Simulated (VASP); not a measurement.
Here is a VASP 6.6.1 calculation.

Contents of INCAR:

```
SYSTEM = Th2Si
ALGO = Fast
EDIFF = 1E-6
ENCUT = 520
GGA = PS
ISIF = 2
ISMEAR = 0
LASPH = .True.
LCHARG = .False.
LREAL = .False.
LWAVE = .False.
NBANDS = 21
NELM = 60
PREC = Accurate
SIGMA = 0.05
```

Contents of KPOINTS:

```
k-points
0
Gamma
  8 8 8
  0 0 0
```

The input POSCAR:

```
Th2Si
1.0
    0.0000000000      3.4700167887      3.4700167887
    3.4700167887      0.0000000000      3.4700167887
    3.4700167887      3.4700167887      0.0000000000
Th Si
2 1
Direct
    0.2500000000      0.2500000000      0.2500000000
    0.7500000000      0.7500000000      0.7500000000
    0.0000000000      0.0000000000      0.0000000000
```

Potentials or basis: VASP PAW PBE potentials, release 64 (Th, Si).

Launch:

```console
$ cat potpaw_PBE.64/Th/POTCAR potpaw_PBE.64/Si/POTCAR > POTCAR
$ mpirun -np 1 vasp_std > vasp.out
```

(1) Estimate the pressure.

(2) Predict the band gap on the k mesh.

Results:

(1) 0.7 GPa.

(2) zero (bands 14 and 15 overlap by 1.22 eV).

Caveat: the PAW data sets were made with another functional, which shifts forces and pressure a little; spin-orbit coupling is left out, which moves the levels of the heavy elements.

The PBEsol single point behind this (3 atoms in its input) took 2.3 min of wall time on one MPI rank of AMD EPYC 7R13 (Zen 3). The host was shared, so the time is rough.
